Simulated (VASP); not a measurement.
# B (R-3m) in VASP: single point with r2SCAN

Aim: the single point of B with r2SCAN.

All numbers are computed with VASP 6.6.1; they aren't measurements. Logs are shortened: lines on timing, memory, paths and dates and some standing lists are left out, and cuts for length are marked.

### 1 The cell of the first run

It takes space group R-3m (No. 166, trigonal). Conventional cell: a = 4.899 Å, b = 4.899 Å, c = 12.514 Å, α = 90.00°, β = 90.00°, γ = 120.00°. Within 2.2 Å of B (site symmetry m) lie 6 B at 1.67 to 1.80 Å. B (site symmetry m) has 7 B at 1.77 to 2.01 Å within 2.4 Å.

### 2 Single point, r2SCAN

POSCAR

```
B
1.0
    2.4493175829      1.4141141658      4.1714257930
   -2.4493175829      1.4141141658      4.1714257930
    0.0000000000     -2.8282283316      4.1714257930
B
12
Direct
    0.0098745644      0.6544137913      0.0098745644
    0.0098745644      0.0098745644      0.6544137913
    0.6544137913      0.0098745644      0.0098745644
    0.9901254356      0.3455862087      0.9901254356
    0.3455862087      0.9901254356      0.9901254356
    0.9901254356      0.9901254356      0.3455862087
    0.2205007073      0.6317616316      0.2205007073
    0.2205007073      0.2205007073      0.6317616316
    0.6317616316      0.2205007073      0.2205007073
    0.7794992927      0.3682383684      0.7794992927
    0.3682383684      0.7794992927      0.7794992927
    0.7794992927      0.7794992927      0.3682383684
```

INCAR.step1

```
SYSTEM = B
ALGO = Normal
EDIFF = 1E-5
ENCUT = 550
GGA = PE
GGA_COMPAT = .False.
ISMEAR = 0
LASPH = .True.
LCHARG = .False.
LREAL = .False.
LWAVE = .True.
NBANDS = 30
NELM = 120
PREC = Accurate
SIGMA = 0.01
```

INCAR.step2

```
SYSTEM = B
ALGO = Normal
EDIFF = 1E-6
ENCUT = 550
GGA_COMPAT = .False.
ISIF = 2
ISMEAR = 0
ISTART = 1
LASPH = .True.
LCHARG = .False.
LMIXTAU = .True.
LREAL = .False.
LWAVE = .False.
METAGGA = R2SCAN
NBANDS = 30
NELM = 120
PREC = Accurate
SIGMA = 0.01
```

KPOINTS

```
k-points
0
Gamma
  6 6 6
  0 0 0
```

Potentials or basis: VASP PAW PBE potentials, release 64 (B).

The run is started by

```sh
> cat potpaw_PBE.64/B/POTCAR > POTCAR
> cp INCAR.step1 INCAR
> mpirun -np 1 vasp_std > vasp.out
> cp INCAR.step2 INCAR
> mpirun -np 1 vasp_std > vasp.out
```

OUTCAR:

```text
SYSTEM = B
   EDIFF = 1E-6
   ENCUT = 550
   ISIF = 2
   ISMEAR = 0
   ISTART = 1
   LASPH = .True.
   LREAL = .False.
   METAGGA = R2SCAN
   NELM = 120
   PREC = Accurate

 ion  position               nearest neighbor table
   1  0.010  0.654  0.010-   4 1.67   2 1.74   3 1.74   7 1.79  11 1.80  12 1.80
   2  0.010  0.010  0.654-   6 1.67   3 1.74   1 1.74   8 1.79  10 1.80  11 1.80
   3  0.654  0.010  0.010-   5 1.67   2 1.74   1 1.74   9 1.79  10 1.80  12 1.80
   4  0.990  0.346  0.990-   1 1.67   6 1.74   5 1.74  10 1.79   9 1.80   8 1.80
   5  0.346  0.990  0.990-   3 1.67   6 1.74   4 1.74  11 1.79   7 1.80   8 1.80
   6  0.990  0.990  0.346-   2 1.67   4 1.74   5 1.74  12 1.79   9 1.80   7 1.80
   7  0.221  0.632  0.221-  11 1.77  12 1.77   1 1.79   5 1.80   6 1.80   8 2.01   9 2.01
   8  0.221  0.221  0.632-  10 1.77  11 1.77   2 1.79   4 1.80   5 1.80   7 2.01   9 2.01
   9  0.632  0.221  0.221-  10 1.77  12 1.77   3 1.79   4 1.80   6 1.80   8 2.01   7 2.01
  10  0.779  0.368  0.779-   9 1.77   8 1.77   4 1.79   3 1.80   2 1.80  12 2.01  11 2.01
  11  0.368  0.779  0.779-   7 1.77   8 1.77   5 1.79   1 1.80   2 1.80  12 2.01  10 2.01
  12  0.779  0.779  0.368-   7 1.77   9 1.77   6 1.79   3 1.80   1 1.80  10 2.01  11 2.01

  LATTYP: Found a trigonal (rhomboedric) cell.
 ALAT       =     5.0398083934
 COS(alpha) =     0.5276193004

  Lattice vectors:

 A1 = (   2.4493175829,   1.4141141658,   4.1714257930)
 A2 = (  -2.4493175829,   1.4141141658,   4.1714257930)
 A3 = (   0.0000000000,  -2.8282283316,   4.1714257930)

Analysis of symmetry for initial positions (statically):
=====================================================================
 Subroutine PRICEL returns:
 Original cell was already a primitive cell.

 Routine SETGRP: Setting up the symmetry group for a
 trigonal (rhombohedral) supercell.

 Subroutine GETGRP returns: Found 12 space group operations
 (whereof 12 operations were pure point group operations)
 out of a pool of 12 trial point group operations.

The static configuration has the point symmetry D_3d.

Analysis of symmetry for dynamics (positions and initial velocities):
=====================================================================
 Subroutine PRICEL returns:
 Original cell was already a primitive cell.

 Routine SETGRP: Setting up the symmetry group for a
 trigonal (rhombohedral) supercell.

 Subroutine GETGRP returns: Found 12 space group operations
 (whereof 12 operations were pure point group operations)
 out of a pool of 12 trial point group operations.

The dynamic configuration has the point symmetry D_3d.

 Subroutine INISYM returns: Found 12 space group operations
 (whereof 12 operations are pure point group operations),
 and found     1 'primitive' translations

----------------------------------------------------------------------------------------

                                     Primitive cell

  volume of cell :      86.6893

  direct lattice vectors                    reciprocal lattice vectors
     2.449317583  1.414114166  4.171425793     0.204138493  0.117859414  0.079908729
    -2.449317583  1.414114166  4.171425793    -0.204138493  0.117859414  0.079908729
     0.000000000 -2.828228332  4.171425793     0.000000000 -0.235718828  0.079908729

  length of vectors
     5.039808393  5.039808393  5.039808393     0.248895100  0.248895100  0.248895100

  position of ions in fractional coordinates (direct lattice)
     0.009874564  0.654413791  0.009874564
     0.009874564  0.009874564  0.654413791
     0.654413791  0.009874564  0.009874564
     0.990125436  0.345586209  0.990125436
     0.345586209  0.990125436  0.990125436
     0.990125436  0.990125436  0.345586209
     0.220500707  0.631761632  0.220500707
     0.220500707  0.220500707  0.631761632
     0.631761632  0.220500707  0.220500707
     0.779499293  0.368238368  0.779499293
     0.368238368  0.779499293  0.779499293
     0.779499293  0.779499293  0.368238368

  ion indices of the primitive-cell ions
   primitive index   ion index
                 1           1
                 2           2
                 3           3
                 4           4
                 5           5
                 6           6
                 7           7
                 8           8
                 9           9
                10          10
                11          11
                12          12

----------------------------------------------------------------------------------------

 KPOINTS: k-points

Automatic generation of k-mesh.
 Grid dimensions read from file:
 generate k-points for:    6    6    6

 Generating k-lattice:

  Cartesian coordinates                     Fractional coordinates (reciprocal lattice)
     0.034023082  0.019643236  0.013318122     0.166666667  0.000000000  0.000000000
    -0.034023082  0.019643236  0.013318122     0.000000000  0.166666667  0.000000000
     0.000000000 -0.039286471  0.013318122     0.000000000  0.000000000  0.166666667

  Length of vectors
     0.041482517  0.041482517  0.041482517

  Shift w.r.t. Gamma in fractional coordinates (k-lattice)
     0.000000000  0.000000000  0.000000000

 Subroutine IBZKPT returns following result:
 ===========================================

 Found     32 irreducible k-points:

 Following reciprocal coordinates:
            Coordinates               Weight
  0.000000  0.000000  0.000000      1.000000
  0.166667  0.000000 -0.000000      6.000000
  0.333333 -0.000000  0.000000      6.000000
  0.500000 -0.000000  0.000000      3.000000
  0.166667  0.166667 -0.000000      6.000000
  0.333333  0.166667  0.000000     12.000000
[... 16 lines left out ...]
  0.500000  0.500000  0.166667      6.000000
 -0.333333  0.500000  0.166667     12.000000
 [... further k-points ...]
   k-points           NKPTS =     32   k-points in BZ     NKDIM =     32   number of bands    NBANDS=     30
   number of dos      NEDOS =    301   number of ions     NIONS =     12
   total plane-waves  NPLWV =  64000
   dimension x,y,z NGX =    40 NGY =   40 NGZ =   40
   dimension x,y,z NGXF=    80 NGYF=   80 NGZF=   80
   ions per type =              12
   NGX,Y,Z   is equivalent  to a cutoff of  13.19, 13.19, 13.19 a.u.
   NGXF,Y,Z  is equivalent  to a cutoff of  26.39, 26.39, 26.39 a.u.
 SYSTEM =  B
   PREC   = accura    normal or accurate (medium, high low for compatibility)
   ISTART =      1    job   : 0-new  1-cont  2-samecut
   ICHARG =      0    charge: 1-file 2-atom 10-const
   ISPIN  =      1    spin polarized calculation?
   LNONCOLLINEAR =      F non collinear calculations
   LSORBIT =      F    spin-orbit coupling
   LASPH  =      T    aspherical Exc in radial PAW
   ENCUT  =  550.0 eV  40.42 Ry    6.36 a.u.   9.64  9.64  9.64*2*pi/ulx,y,z
   NELM   =    120;   NELMIN=  2; NELMDL=  0     # of ELM steps
   EDIFF  = 0.1E-05   stopping-criterion for ELM
   LREAL  =      F    real-space projection
   EDIFFG = 0.1E-04   stopping-criterion for IOM
   NSW    =      0    number of steps for IOM
   IBRION =     -1    ionic relax: 0-MD 1-quasi-New 2-CG
   NFREE  =      0    steps in history (QN), initial steepest desc. (CG)
   ISIF   =      2    stress and relaxation
   ISYM   =      2    0-nonsym 1-usesym 2-fastsym
   POTIM  = 0.5000    time-step for ionic-motion
   TEBEG  =    0.0;   TEEND  =   0.0 temperature during run
   PSTRESS=    0.0 pullay stress
   NELECT =      36.0000    total number of electrons
   NUPDOWN=      -1.0000    fix difference up-down
   EMIN   =  10.00;   EMAX   =-10.00  energy-range for DOS
   EFERMI =   0.00;   METHOD = LEGACY
   ISMEAR =     0;   SIGMA  =   0.01  broadening in eV -4-tet -1-fermi 0-gaus
   EFERMI_NEDOS =   21; number of points for ismear=-14 and -15
   IALGO  =     38    algorithm
   IMIX   =      4    mixing-type and parameters
     AMIX     =   0.40;   BMIX     =  1.00
     AMIX_MAG =   1.60;   BMIX_MAG =  1.00
  volume/ion in A,a.u.               =       7.22        48.75
  Fermi-wavevector in a.u.,A,eV,Ry     =   1.221389  2.308090 20.297039  1.491790
  Thomas-Fermi vector in A             =   2.356573
   LORBIT       =      0    0 simple, 1 ext, 2 COOP (PROOUT), +10 PAW based schemes
   METAGGA = R2SCAN    functional components
   LHFCALC =     F    Hartree Fock is set to
   AEXX    =    0.0000 exact exchange contribution
   IVDW    =     0    specifies the selected vdW correction
   LEPSILON=     F    determine dielectric tensor
   LRPA    =     F    only Hartree local field effects (RPA)
 non-spin polarized calculation
 Gauss-broadening in eV      SIGMA  =   0.01
  energy-cutoff  :      550.00
  volume of cell :       86.69
 maximum number of plane-waves:      2559
 NGX is ok and might be reduce to    40

 number of electron      36.0000000 magnetization

 Free energy of the ion-electron system (eV)
  ---------------------------------------------------
  ext. energy  EPLUGINS =         0.00000000
  ---------------------------------------------------
  free energy    TOTEN  =       -88.13295643 eV

  energy without entropy =      -88.13295643  energy(sigma->0) =      -88.13295643

 E-fermi :   5.9979     XC(G=0): -12.3059

 val. band max:        5.9055424469   @ k =   0.5000   0.5000   0.5000
 cond. band min:       7.5451428494   @ k =   0.5000   0.5000   0.0000
 fundamental gap:      1.6396004025
 Fermi energy:         5.9979379604

 k-point     1 :       0.0000    0.0000    0.0000
  band No.  band energies     occupation
      1     -11.2651      2.00000
      2      -5.2296      2.00000
      3      -4.9695      2.00000
      4      -4.9695      2.00000
      5      -3.6770      2.00000
      6      -3.0619      2.00000
[... 22 lines left out ...]
     29      16.2944      0.00000
     30      16.8449      0.00000
[... 728 lines left out ...]
  band No.  band energies     occupation
      1     -10.0655      2.00000
      2      -7.7730      2.00000
      3      -6.9074      2.00000
      4      -6.4518      2.00000
      5      -3.5220      2.00000
      6      -2.9696      2.00000
[... 22 lines left out ...]
     29      15.4405      0.00000
     30      16.4878      0.00000

 [... further k-points ...]

------------------------ aborting loop because EDIFF is reached ----------------------------------------

  FORCE on cell =-STRESS in cart. coord.  units (eV):
  Direction    XX          YY          ZZ          XY          YZ          ZX
  --------------------------------------------------------------------------------------
  -------------------------------------------------------------------------------------
  Total        0.1274043      0.1274043      0.0700823     -0.0000000      0.0000000      0.0000000
  in kB        2.3546665      2.3546665      1.2952494     -0.0000000      0.0000000      0.0000000
  external PRESSURE =       2.0015275 kB  Pullay stress =       0.0000000 kB

 VOLUME and BASIS-vectors are now :
 -----------------------------------------------------------------------------
  energy-cutoff  :      550.00
  volume of cell :       86.69
      direct lattice vectors                 reciprocal lattice vectors
     2.449317583  1.414114166  4.171425793     0.204138493  0.117859414  0.079908729
    -2.449317583  1.414114166  4.171425793    -0.204138493  0.117859414  0.079908729
     0.000000000 -2.828228332  4.171425793     0.000000000 -0.235718828  0.079908729

 POSITION                                       TOTAL-FORCE (eV/Angst)
 -----------------------------------------------------------------------------------
     -1.57868      0.91145      2.81222         0.011029     -0.006367     -0.012783
      0.00000     -1.82290      2.81222         0.000000      0.012735     -0.012783
      1.57868      0.91145      2.81222        -0.011029     -0.006367     -0.012783
      1.57868     -0.91145      9.70206        -0.011029      0.006367      0.012783
     -1.57868     -0.91145      9.70206         0.011029      0.006367      0.012783
      0.00000      1.82290      9.70206         0.000000     -0.012735      0.012783
     -1.00731      0.58157      4.47495         0.017374     -0.010031      0.006279
      0.00000     -1.16314      4.47495         0.000000      0.020062      0.006279
      1.00731      0.58157      4.47495        -0.017374     -0.010031      0.006279
      1.00731     -0.58157      8.03933        -0.017374      0.010031     -0.006279
     -1.00731     -0.58157      8.03933         0.017374      0.010031     -0.006279
      0.00000      1.16314      8.03933         0.000000     -0.020062     -0.006279
 -----------------------------------------------------------------------------------
    total drift:                               -0.000000     -0.000000      0.000000

  FREE ENERGIE OF THE ION-ELECTRON SYSTEM (eV)
  ---------------------------------------------------
  free  energy   TOTEN  =       -88.1329564315 eV

  energy  without entropy=      -88.1329564315  energy(sigma->0) =      -88.13295643
```

Run time: 6.9 min. Hardware: 1 thread of Intel Xeon (Emerald Rapids), shared host; peak memory 0.27 GiB.

What came out:

* Free energy: -88.1330 eV
* Pressure: 0.2 GPa
* Largest force: 0.021 eV/Å
* Band gap on the k mesh: 1.64 eV (least direct gap 2.06 eV)

Forces on the atoms (eV/Å):
```
B    0.011 -0.006 -0.013
B    0.000  0.013 -0.013
B   -0.011 -0.006 -0.013
B   -0.011  0.006  0.013
B    0.011  0.006  0.013
B    0.000 -0.013  0.013
B    0.017 -0.010  0.006
B    0.000  0.020  0.006
B   -0.017 -0.010  0.006
B   -0.017  0.010 -0.006
B    0.017  0.010 -0.006
B    0.000 -0.020 -0.006
```

Stress tensor (GPa, compression positive):
```
0.24 0.00 0.00
0.00 0.24 0.00
0.00 0.00 0.13
```

Caveat: the PAW data sets were made with another functional, which shifts forces and pressure a little.
